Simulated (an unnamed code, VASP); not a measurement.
## Two plane-wave programs on H2Os3

```
H Os
1.0
     4.26876    0.00000    0.00000
    -2.13438    3.69685    0.00000
     0.00000    0.00000    3.36044
H Os
2 3
Direct
  0.33333 0.66667 0.50000
  0.66667 0.33333 0.50000
  0.00000 0.00000 0.50000
  0.33333 0.66667 0.00000
  0.66667 0.33333 0.00000
```

Alike in both runs: functional PBE; k mesh 12 × 12 × 12; occupations gaussian, width 0.1 eV; collinear spin.

The unnamed code relaxed the structure, and its values are those at the end. VASP's run is a single point on that final structure, the one shown.

```csv
,VASP,unnamed code
version,VASP 6.6.1,unnamed code
potentials or method,"VASP PAW PBE potentials, release 64 (H, Os)","scalar-relativistic, plane waves, PAW"
plane-wave cutoff (eV),520,420
valence electrons in the cell,26,50
```

The unnamed code gave:

- gap on the k mesh at the Fermi level (eV): none
- pressure (GPa): 0.0
- net moment per atom (μB): 0.04
- size of the moment on the site where the two differ most (μB): 0.15

Q: What did VASP give for the same quantities?

A: gap on the k mesh at the Fermi level (eV): none; pressure (GPa): 0.1; net moment per atom (μB): 0.00; size of the moment on the site where the two differ most (μB): 0.00.

Site moments also hang on the region over which each program counts them. A gap of «none» marks a metal or a gap that the smearing closes. The functional is the same, so the differences come from potentials, cutoffs and numerics. VASP's potentials hold 26 valence electrons a cell and the unnamed code's 50, so a difference there can come from the potentials and not from the codes.

Neither program's run includes spin-orbit coupling.

Cost of the runs:

- unnamed code: 86 s of wall time on 1 thread of an Intel Xeon Platinum 8559C (Emerald Rapids), started by `dft run input.yaml --threads 1 --pin off --max-ram 2560MiB --backend cpu --events-out ev --progress --plain --runs-dir out`.

Each run was timed once on a shared host, so it is rough. The unnamed code's time covers its whole relaxation, of 5 steps. The unnamed code was a development build. These times show the scale of the cost.
